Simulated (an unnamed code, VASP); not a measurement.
**Be7Te in VASP and in the unnamed code**

```
Be Te
1.0
     3.87658    0.00000    0.00000
    -1.93829    3.35721    0.00000
     0.00000    0.00000   14.30682
Be Te
14 2
Direct
  0.00551 0.33998 0.19074
  0.33333 0.66667 0.32316
  0.66002 0.66553 0.19074
  0.33447 0.99449 0.19074
  0.66553 0.00551 0.80926
  0.66667 0.33333 0.67684
  0.99449 0.66002 0.80926
  0.33998 0.33447 0.80926
  0.33389 0.00026 0.93671
  0.00026 0.66637 0.06329
  0.33363 0.33389 0.06329
  0.99974 0.33363 0.93671
  0.66611 0.99974 0.06329
  0.66637 0.66611 0.93671
  0.00000 0.00000 0.60969
  0.00000 0.00000 0.39031
```

Alike in both runs: functional PBE; k mesh 5 × 5 × 2; occupations gaussian, width 0.2 eV; no spin polarisation.

The unnamed code relaxed the structure, and its values are those at the end. VASP's run is a single point on that final structure, the one shown.

|  | VASP | unnamed code |
| --- | --- | --- |
| version | VASP 6.6.1 | unnamed code |
| potentials or method | VASP PAW PBE potentials, release 64 (Be, Te) | scalar-relativistic, plane waves, PAW |
| plane-wave cutoff (eV) | 520 | 420 |
| valence electrons in the cell | 40 | 60 |

VASP gave:

| Quantity | Value |
| --- | --- |
| gap on the k mesh at the Fermi level (eV) | none |
| pressure (GPa) | 0.0 |
| rms of the force components (eV/Å) | 0.029 |

Q: Estimate the unnamed code's values.

A: gap on the k mesh at the Fermi level (eV): none; pressure (GPa): -0.1; rms of the force components (eV/Å): 0.030.

A gap of «none» marks a metal or a gap that the smearing closes. VASP's potentials hold 40 valence electrons a cell and the unnamed code's 60, so a difference there can come from the potentials and not from the codes.

The k mesh is coarse, so the values compare programs but aren't converged. Neither program's run includes spin-orbit coupling.

Time and hardware:

- unnamed code: 34 s of wall time on 1 thread of an Intel Xeon at 2.7 GHz, started by `dft run input.yaml --threads 1 --pin off --max-ram 2560MiB --backend cpu --events-out ev --progress --plain --runs-dir out`.

Each run was timed once on a host shared with other jobs, which can slow it. The unnamed code's time covers its whole relaxation, of 5 steps. The unnamed code was a development build.
